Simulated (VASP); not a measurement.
# CdTe in VASP: single point with PBE+D3(BJ)

Aim: the single point of CdTe with PBE+D3(BJ).

All numbers are computed with VASP 6.6.1; they aren't measurements. Logs are shortened: lines on timing, memory, paths and dates and some standing lists are left out, and cuts for length are marked.

**1. The cell of the first run**

The cell holds a slab with vacuum, 4 atoms: a = 4.680 Å, b = 4.680 Å, c = 18.560 Å, α = 90.00°, β = 90.00°, γ = 120.00°.

**2. Single point, PBE+D3(BJ)**

The input, INCAR:

```
PREC = Accurate
ENCUT = 400
EDIFF = 1E-6
ISMEAR = 0
SIGMA = 0.05
LREAL = F
LASPH = T
NELM = 120
ALGO = Normal
ISIF = 2
LWAVE = F
LCHARG = F
LDIPOL = T
IDIPOL = 3
DIPOL = 0.5 0.5 0.373
GGA = PE
IVDW = 12
NBANDS = 26
GGA_COMPAT = F
NELMDL = -8
```

The input, KPOINTS:

```
Automatic mesh
0
Gamma
  6 6 1
```

The input, POSCAR:

```
CdTe
1.0
    4.6795456518      0.0000000000      0.0000000000
   -2.3397728259      4.0526054126      0.0000000000
    0.0000000000      0.0000000000     18.5599104577
Cd Te
2 2
Direct
    0.3333333333      0.6666666667      0.2710118263
    0.0000000000      1.0000000000      0.5043079534
    0.6666666667      0.3333333333      0.2424580663
    0.3333333333      0.6666666667      0.4757541934
```

Potentials or basis: VASP PAW PBE potentials, release 64 (Cd, Te).

Run with:

```
$ cat potpaw_PBE.64/Cd/POTCAR potpaw_PBE.64/Te/POTCAR > POTCAR
$ mpirun -np 1 vasp_std > vasp.out
```

OUTCAR:

```text
PREC = Accurate
   ENCUT = 400
   EDIFF = 1E-6
   ISMEAR = 0
   LREAL = F
   LASPH = T
   NELM = 120
   ISIF = 2
   GGA = PE
   IVDW = 12
   NELMDL = -8
 IVDW          = 12

 ion  position               nearest neighbor table
   1  0.333  0.667  0.271-   3 2.75   3 2.75   3 2.75
   2  0.000  0.000  0.504-   4 2.75   4 2.75   4 2.75
   3  0.667  0.333  0.242-   1 2.75   1 2.75   1 2.75
   4  0.333  0.667  0.476-   2 2.75   2 2.75   2 2.75

  LATTYP: Found a hexagonal cell.
 ALAT       =     4.6795456518
 C/A-ratio  =     3.9661778811

  Lattice vectors:

 A1 = (   4.6795456518,   0.0000000000,   0.0000000000)
 A2 = (  -2.3397728259,   4.0526054126,   0.0000000000)
 A3 = (   0.0000000000,   0.0000000000,  18.5599104577)

Analysis of symmetry for initial positions (statically):
=====================================================================
 Subroutine PRICEL returns:
 Original cell was already a primitive cell.

 Routine SETGRP: Setting up the symmetry group for a
 hexagonal supercell.

 Subroutine GETGRP returns: Found  6 space group operations
 (whereof  6 operations were pure point group operations)
 out of a pool of 24 trial point group operations.

The static configuration has the point symmetry C_3v.

Analysis of symmetry for dynamics (positions and initial velocities):
=====================================================================
 Subroutine PRICEL returns:
 Original cell was already a primitive cell.

 Routine SETGRP: Setting up the symmetry group for a
 hexagonal supercell.

 Subroutine GETGRP returns: Found  6 space group operations
 (whereof  6 operations were pure point group operations)
 out of a pool of 24 trial point group operations.

The dynamic configuration has the point symmetry C_3v.

 Subroutine INISYM returns: Found  6 space group operations
 (whereof  6 operations are pure point group operations),
 and found     1 'primitive' translations

----------------------------------------------------------------------------------------

                                     Primitive cell

  volume of cell :     351.9767

  direct lattice vectors                    reciprocal lattice vectors
     4.679545652  0.000000000  0.000000000     0.213695960  0.123377420  0.000000000
    -2.339772826  4.052605413  0.000000000     0.000000000  0.246754840  0.000000000
     0.000000000  0.000000000 18.559910458     0.000000000  0.000000000  0.053879570

  length of vectors
     4.679545652  4.679545652 18.559910458     0.246754840  0.246754840  0.053879570

  position of ions in fractional coordinates (direct lattice)
     0.333333333  0.666666667  0.271011826
     0.000000000  0.000000000  0.504307953
     0.666666667  0.333333333  0.242458066
     0.333333333  0.666666667  0.475754193

  ion indices of the primitive-cell ions
   primitive index   ion index
                 1           1
                 2           2
                 3           3
                 4           4

----------------------------------------------------------------------------------------

 KPOINTS: Automatic mesh

Automatic generation of k-mesh.
 Grid dimensions read from file:
 generate k-points for:    6    6    1

 Generating k-lattice:

  Cartesian coordinates                     Fractional coordinates (reciprocal lattice)
     0.035615993  0.020562903  0.000000000     0.166666667  0.000000000  0.000000000
     0.000000000  0.041125807  0.000000000     0.000000000  0.166666667  0.000000000
     0.000000000  0.000000000  0.053879570     0.000000000  0.000000000  1.000000000

  Length of vectors
     0.041125807  0.041125807  0.053879570

  Shift w.r.t. Gamma in fractional coordinates (k-lattice)
     0.000000000  0.000000000  0.000000000

 Subroutine IBZKPT returns following result:
 ===========================================

 Found      7 irreducible k-points:

 Following reciprocal coordinates:
            Coordinates               Weight
  0.000000  0.000000  0.000000      1.000000
  0.166667  0.000000  0.000000      6.000000
  0.333333  0.000000  0.000000      6.000000
  0.500000  0.000000  0.000000      3.000000
  0.166667  0.166667  0.000000      6.000000
  0.333333  0.166667  0.000000     12.000000
  0.333333  0.333333  0.000000      2.000000
   k-points           NKPTS =      7   k-points in BZ     NKDIM =      7   number of bands    NBANDS=     26
   number of dos      NEDOS =    301   number of ions     NIONS =      4
   total plane-waves  NPLWV = 129024
   dimension x,y,z NGX =    32 NGY =   32 NGZ =  126
   dimension x,y,z NGXF=    64 NGYF=   64 NGZF=  252
   ions per type =               2   2
   NGX,Y,Z   is equivalent  to a cutoff of  11.37, 11.37, 11.29 a.u.
   NGXF,Y,Z  is equivalent  to a cutoff of  22.74, 22.74, 22.57 a.u.
 SYSTEM =  unknown system
   PREC   = accura    normal or accurate (medium, high low for compatibility)
   ISTART =      0    job   : 0-new  1-cont  2-samecut
   ICHARG =      2    charge: 1-file 2-atom 10-const
   ISPIN  =      1    spin polarized calculation?
   LNONCOLLINEAR =      F non collinear calculations
   LSORBIT =      F    spin-orbit coupling
   LASPH  =      T    aspherical Exc in radial PAW
   ENCUT  =  400.0 eV  29.40 Ry    5.42 a.u.   7.63  7.63 30.27*2*pi/ulx,y,z
   NELM   =    120;   NELMIN=  2; NELMDL= -8     # of ELM steps
   EDIFF  = 0.1E-05   stopping-criterion for ELM
   LREAL  =      F    real-space projection
   EDIFFG = 0.1E-04   stopping-criterion for IOM
   NSW    =      0    number of steps for IOM
   IBRION =     -1    ionic relax: 0-MD 1-quasi-New 2-CG
   NFREE  =      0    steps in history (QN), initial steepest desc. (CG)
   ISIF   =      2    stress and relaxation
   ISYM   =      2    0-nonsym 1-usesym 2-fastsym
   POTIM  = 0.5000    time-step for ionic-motion
   TEBEG  =    0.0;   TEEND  =   0.0 temperature during run
   PSTRESS=    0.0 pullay stress
   NELECT =      36.0000    total number of electrons
   NUPDOWN=      -1.0000    fix difference up-down
   EMIN   =  10.00;   EMAX   =-10.00  energy-range for DOS
   EFERMI =   0.00;   METHOD = LEGACY
   ISMEAR =     0;   SIGMA  =   0.05  broadening in eV -4-tet -1-fermi 0-gaus
   EFERMI_NEDOS =   21; number of points for ismear=-14 and -15
   IALGO  =     38    algorithm
   IMIX   =      4    mixing-type and parameters
     AMIX     =   0.40;   BMIX     =  1.00
     AMIX_MAG =   1.60;   BMIX_MAG =  1.00
  volume/ion in A,a.u.               =      87.99       593.81
  Fermi-wavevector in a.u.,A,eV,Ry     =   0.765604  1.446782  7.975054  0.586150
  Thomas-Fermi vector in A             =   1.865761
   LORBIT       =      0    0 simple, 1 ext, 2 COOP (PROOUT), +10 PAW based schemes
   GGA     = PE    functional components
   LHFCALC =     F    Hartree Fock is set to
   AEXX    =    0.0000 exact exchange contribution
   IVDW    =    12    specifies the selected vdW correction
   LEPSILON=     F    determine dielectric tensor
   LRPA    =     F    only Hartree local field effects (RPA)
 non-spin polarized calculation
 Gauss-broadening in eV      SIGMA  =   0.05
  energy-cutoff  :      400.00
  volume of cell :      351.98
 maximum number of plane-waves:      6421
 NGX is ok and might be reduce to    32
   NGX = 15   NGY = 15   NGZ = 61

 number of electron      35.9999998 magnetization

 dipolmoment           0.000000      0.000000     -0.198975 electrons x Angstroem

 Free energy of the ion-electron system (eV)
  ---------------------------------------------------
  ext. energy  EPLUGINS =         0.00000000
  ---------------------------------------------------
  free energy    TOTEN  =        -8.70254164 eV

  energy without entropy =       -8.70254053  energy(sigma->0) =       -8.70254108

 E-fermi :  -1.8629     XC(G=0):  -4.0790

 val. band max:       -2.0036962822   @ k =   0.0000   0.0000   0.0000
 cond. band min:      -1.7280714980   @ k =   0.0000   0.0000   0.0000
 fundamental gap:      0.2756247842
 Fermi energy:        -1.8629159416

 k-point     1 :       0.0000    0.0000    0.0000
  band No.  band energies     occupation
      1     -13.5105      2.00000
      2     -12.3675      2.00000
      3     -11.1303      2.00000
      4     -11.1303      2.00000
      5     -10.8655      2.00000
      6     -10.8655      2.00000
[... 18 lines left out ...]
     25       2.9890      0.00000
     26       3.3206      0.00000

 k-point     2 :       0.1667    0.0000    0.0000
  band No.  band energies     occupation
      1     -13.4395      2.00000
      2     -12.2961      2.00000
      3     -11.1000      2.00000
      4     -11.0966      2.00000
      5     -10.8779      2.00000
      6     -10.8659      2.00000
[... 18 lines left out ...]
     25       2.9512      0.00000
     26       3.2910      0.00000

 k-point     3 :       0.3333    0.0000    0.0000
  band No.  band energies     occupation
      1     -13.2993      2.00000
      2     -12.1553      2.00000
      3     -11.0391      2.00000
      4     -11.0127      2.00000
      5     -10.8964      2.00000
      6     -10.8645      2.00000
[... 18 lines left out ...]
     25       3.8909      0.00000
     26       4.3032      0.00000

 k-point     4 :       0.5000    0.0000    0.0000
  band No.  band energies     occupation
      1     -13.2313      2.00000
      2     -12.0872      2.00000
      3     -11.0094      2.00000
      4     -10.9726      2.00000
      5     -10.8986      2.00000
      6     -10.8617      2.00000
[... 18 lines left out ...]
     25       4.5189      0.00000
     26       4.5377      0.00000

 k-point     5 :       0.1667    0.1667    0.0000
  band No.  band energies     occupation
      1     -13.3340      2.00000
      2     -12.1901      2.00000
      3     -11.0644      2.00000
      4     -11.0268      2.00000
      5     -10.8924      2.00000
      6     -10.8665      2.00000
[... 18 lines left out ...]
     25       3.2492      0.00000
     26       3.8148      0.00000

 k-point     6 :       0.3333    0.1667    0.0000
  band No.  band energies     occupation
      1     -13.2315      2.00000
      2     -12.0874      2.00000
      3     -11.0153      2.00000
      4     -10.9726      2.00000
      5     -10.9007      2.00000
      6     -10.8680      2.00000
[... 18 lines left out ...]
     25       3.7949      0.00000
     26       4.4064      0.00000

 k-point     7 :       0.3333    0.3333    0.0000
  band No.  band energies     occupation
      1     -13.1985      2.00000
      2     -12.0544      2.00000
      3     -10.9940      2.00000
      4     -10.9665      2.00000
      5     -10.9004      2.00000
      6     -10.8780      2.00000
[... 18 lines left out ...]
     25       3.8147      0.00000
     26       4.0921      0.00000

------------------------ aborting loop because EDIFF is reached ----------------------------------------

 vacuum level on the upper side and lower side of the slab       (xc-potential included)        -1.127         0.702

 Edisp (eV)   -0.83100

 E8    (eV) :    -0.3833

  FORCE on cell =-STRESS in cart. coord.  units (eV):
  Direction    XX          YY          ZZ          XY          YZ          ZX
  --------------------------------------------------------------------------------------
  -------------------------------------------------------------------------------------
  Total      -0.09342    -0.09342    -1.19919    -0.00000     0.00000     0.00000
  in kB      -0.42525    -0.42525    -5.45864    -0.00000     0.00000     0.00000
  external pressure =       -2.10 kB  Pullay stress =        0.00 kB

 VOLUME and BASIS-vectors are now :
 -----------------------------------------------------------------------------
  energy-cutoff  :      400.00
  volume of cell :      351.98
      direct lattice vectors                 reciprocal lattice vectors
     4.679545652  0.000000000  0.000000000     0.213695960  0.123377420  0.000000000
    -2.339772826  4.052605413  0.000000000     0.000000000  0.246754840  0.000000000
     0.000000000  0.000000000 18.559910458     0.000000000  0.000000000  0.053879570

 POSITION                                       TOTAL-FORCE (eV/Angst)
 -----------------------------------------------------------------------------------
     -0.00000      2.70174      5.02996         0.000000      0.000000      0.229886
      0.00000      0.00000      9.35991        -0.000000      0.000000     -0.065734
      2.33977      1.35087      4.50000         0.000000     -0.000000      0.006158
     -0.00000      2.70174      8.82996         0.000000     -0.000000     -0.170310
 -----------------------------------------------------------------------------------
    total drift:                                0.000000      0.000000      0.000480

  FREE ENERGIE OF THE ION-ELECTRON SYSTEM (eV)
  ---------------------------------------------------
  free  energy   TOTEN  =        -9.5335423080 eV

  energy  without entropy=       -9.5335411990  energy(sigma->0) =       -9.53354175

 vacuum level on the upper side and lower side of the slab         1.687         3.577
```

It took 70 s on 1 thread of Intel Xeon 8481C, shared host; peak memory 0.36 GiB.

Results:

```yaml
Free_energy: -9.5335 eV
Largest_force: 0.230 eV/Å
Band_gap_on_the_k_mesh: 0.28 eV
Dispersion_energy_per_atom: -0.208 eV
```

Forces on the atoms (eV/Å):
```
Cd   0.000  0.000  0.230
Cd   0.000  0.000 -0.066
Te   0.000  0.000  0.006
Te   0.000  0.000 -0.170
```

Caveat: semilocal functionals underestimate gaps, and a narrow one can read as zero; spin-orbit coupling is left out, which moves the levels of the heavy elements.
